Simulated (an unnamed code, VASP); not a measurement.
# Ca4AlO in VASP and in the unnamed code

The input INCAR:

```
  PREC = Accurate
  ENCUT = 1340
  EDIFF = 1E-7
  ISMEAR = 0
  SIGMA = 0.1
  LREAL = False
  LASPH = True
  NELM = 120
  ALGO = Normal
  ISIF = 3
  LWAVE = False
  LCHARG = False
  GGA = PE
  IBRION = 2
  NSW = 90
  EDIFFG = -0.04
  GGA_COMPAT = False
  NELMIN = 4
```

The input KPOINTS:

```
regular mesh
0
Gamma
  4 4 4
```

The input POSCAR:

```
Ca4AlO
1.0
    0.0000000000      3.9668003000      3.9668003000
    3.9668003000      0.0000000000      3.9668003000
    3.9668003000      3.9668003000      0.0000000000
Ca Al O
4 1 1
Direct
    0.6338570700      0.6338570700      0.6338570700
    0.6338570700      0.6338570700      0.0984287800
    0.6338570700      0.0984287800      0.6338570700
    0.0984287800      0.6338570700      0.6338570700
    0.0000000000      0.0000000000      0.0000000000
    0.2500000000      0.2500000000      0.2500000000
```

Input for the unnamed code:

```yaml
crystal:
  lattice:
    - [0.0, 3.9668003, 3.9668003]
    - [3.9668003, 0.0, 3.9668003]
    - [3.9668003, 3.9668003, 0.0]
  atoms:
    - { symbol: Ca, position: [0.63385707, 0.63385707, 0.63385707] }
    - { symbol: Ca, position: [0.63385707, 0.63385707, 0.09842878] }
    - { symbol: Ca, position: [0.63385707, 0.09842878, 0.63385707] }
    - { symbol: Ca, position: [0.09842878, 0.63385707, 0.63385707] }
    - { symbol: Al, position: [0.0, 0.0, 0.0] }
    - { symbol: O, position: [0.25, 0.25, 0.25] }
basis:
  ecutwfc: 420
kpoints:
  mp_grid: { grid: [4, 4, 4] }
hamiltonian:
  xc: pbe
scf:
  occupations: { method: gaussian, width: 0.1 }
  lower_state_search: "off"
output:
  forces: true
  stress: true
  eigenvalues: true
relax:
  adjacent_minimum: "off"
  f_tol: 0.04
  max_steps: 70
  cell: { stress_tol: 0.4 }
```

Alike in both runs: task relaxation of cell and atoms; functional PBE; k mesh 4 × 4 × 4; occupations gaussian, width 0.1 eV; no spin polarisation.

|  | VASP | unnamed code |
| --- | --- | --- |
| version | VASP 6.6.1 | unnamed code |
| potentials or method | VASP PAW PBE potentials, release 64 (Ca_sv, Al, O_h) | scalar-relativistic, plane waves, PAW |
| plane-wave cutoff (eV) | 1340 | 420 |
| valence electrons in the cell | 49 | 49 |

VASP gave:

- gap on the k mesh at the Fermi level, each at its own relaxed structure (eV): none
- relaxed volume (Å³/atom): 31.48
- relaxed length of the cell vector where the two differ most in proportion (Å): 6.440

**Question.** Estimate the unnamed code's values.

**Answer.** gap on the k mesh at the Fermi level, each at its own relaxed structure (eV): none; relaxed volume (Å³/atom): 30.48; relaxed length of the cell vector where the two differ most in proportion (Å): 6.372.

A gap of «none» marks a metal or a gap that the smearing closes.

Noted on VASP's run: the volume moved by over 15 %.

Time and hardware:

- unnamed code: 52 s of wall time on 1 thread of an Intel Xeon at 2.5 GHz (Skylake/Cascade Lake), started by `dft run input.yaml --threads 1 --pin off --max-ram 2560MiB --backend cpu --events-out ev --progress --plain --runs-dir out`.

Each time is that of a single run on a shared host, so it is rough. The unnamed code's time covers its whole relaxation, of 7 steps. The unnamed code was a development build. These times show the scale of the cost.
